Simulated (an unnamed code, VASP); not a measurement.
## Sr: VASP beside the unnamed code

```xyz
1
Lattice="10.8490 -0.1047 0.0917 -5.5152 9.4429 -0.1465 0.0369 -0.0468 4.2315" Properties=species:S:1:pos:R:3 pbc="T T T"
Sr    0.0000    0.0000    0.0000
```

Alike in both runs: task single point; functional PBEsol; k mesh 6 × 6 × 8; occupations gaussian, width 0.05 eV; no spin polarisation.

|  | VASP | unnamed code |
| --- | --- | --- |
| version | VASP 6.6.1 | unnamed code |
| potentials or method | VASP PAW PBE potentials, release 64 (Sr_sv) | scalar-relativistic, plane waves, PAW |
| plane-wave cutoff (eV) | 520 | 420 |
| valence electrons in the cell | 10 | 10 |

The unnamed code gave:

| Quantity | Value |
| --- | --- |
| gap on the k mesh at the Fermi level (eV) | 0.24 |
| least direct gap on the mesh (eV) | 0.26 |
| pressure (GPa) | 0.1 |
| traceless stress, the component that is largest in VASP (GPa) | 0.20 |

Estimate VASP's values.

gap on the k mesh at the Fermi level (eV): 0.24; least direct gap on the mesh (eV): 0.27; pressure (GPa): 0.1; traceless stress, the component that is largest in VASP (GPa): 0.20.

VASP's potentials were made for PBE, not for PBEsol.

Run times:

|  | VASP | unnamed code |
| --- | --- | --- |
| wall time | not given | 34 s |
| run on | 1 core | 1 thread |
| processor | Intel Xeon 8259CL | not recorded |
| launch command | `mpirun -np 1 vasp_std > vasp.out` | `dft run input.yaml --threads 1 --pin off --max-ram 1331MiB --backend cpu --events-out ev --progress --plain --runs-dir out` |

Each time is that of a single run on a shared host, so it is rough. A time includes anything else that the run computed. The unnamed code was a development build.
